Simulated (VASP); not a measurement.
**WC: single point with PBE**

Crystal: WC.

```
W C
1.0
    -2.98799   -5.17534    0.00000
     4.48198   -2.58767    0.00000
     0.00000    0.00000    5.84706
W C
8 8
Cartesian
  0.0972 -4.9521 -0.0758
  0.0496 -5.0584 2.8488
  -1.3722 -2.4910 0.0173
  -1.5893 -2.3898 2.9685
  1.4954 -2.3432 -0.0886
  1.4883 -2.4196 2.8237
  -0.0059 0.2236 -0.0108
  0.1880 0.1483 2.9101
  1.5343 -4.1633 1.4101
  1.4615 -3.9735 4.4225
  -0.0046 -1.5473 1.5711
  -0.0959 -1.4356 4.3502
  2.9339 -1.5275 1.2538
  3.1102 -1.3504 4.3801
  -1.4861 -4.1926 1.4515
  -1.4947 -4.2197 4.4375
```

```yaml
Program: VASP 6.6.1
Task: single point
Functional: PBE
Potentials_or_basis: VASP PAW PBE potentials, release 64 (W_sv, C)
Cutoff: 520 eV
k_mesh: 3 × 3 × 3
Occupations: fermi-dirac, width 0.17 eV
Spin: no spin polarisation
```

- Pressure: -17.5 GPa
- Largest force: 3.726 eV/Å
- Band gap on the k mesh: zero (filled and empty bands touch)

Forces in eV/Å, atoms in the order of the input:
```
W   -1.332 -0.050  1.285
W   -0.348  1.369  0.252
W   -2.039  2.112 -0.283
W    2.494 -0.041 -1.040
W    0.192 -0.137  0.736
W    0.571  0.532  1.185
W    0.325 -1.024 -0.338
W   -3.634  0.811  0.121
C    0.022  0.281  0.402
C    0.979 -1.579 -1.575
C   -0.062 -0.321 -1.576
C    1.143 -1.289  0.531
C    0.865 -0.042  2.000
C   -0.694 -2.628 -0.624
C    0.722  0.591 -0.345
C    0.795  1.414 -0.731
```

Stress tensor (GPa, compression positive):
```
-14.99  -0.66   1.03
 -0.66 -15.13  -0.15
  1.03  -0.15 -22.33
```

Levels at points of the mesh, in eV from the Fermi level:
```tsv
k point	band 69	band 70	band 71	band 72	band 73	band 74	band 75	band 76
(0.00, 0.00, 0.00)	-0.58	-0.50	-0.35	-0.02	0.30	0.86	0.98	1.77
```

Wall time 3.2 min on 1 thread of AMD EPYC 9R45 96-Core Processor (Zen 5), on a shared host, peak memory 0.34 GiB.

Caveat: the k points lie up to 0.40 Å⁻¹ apart; spin-orbit coupling is left out, which moves the levels of the heavy elements; forces of over 1 eV/Å act on the atoms, so gaps and moduli don't describe the material at rest.
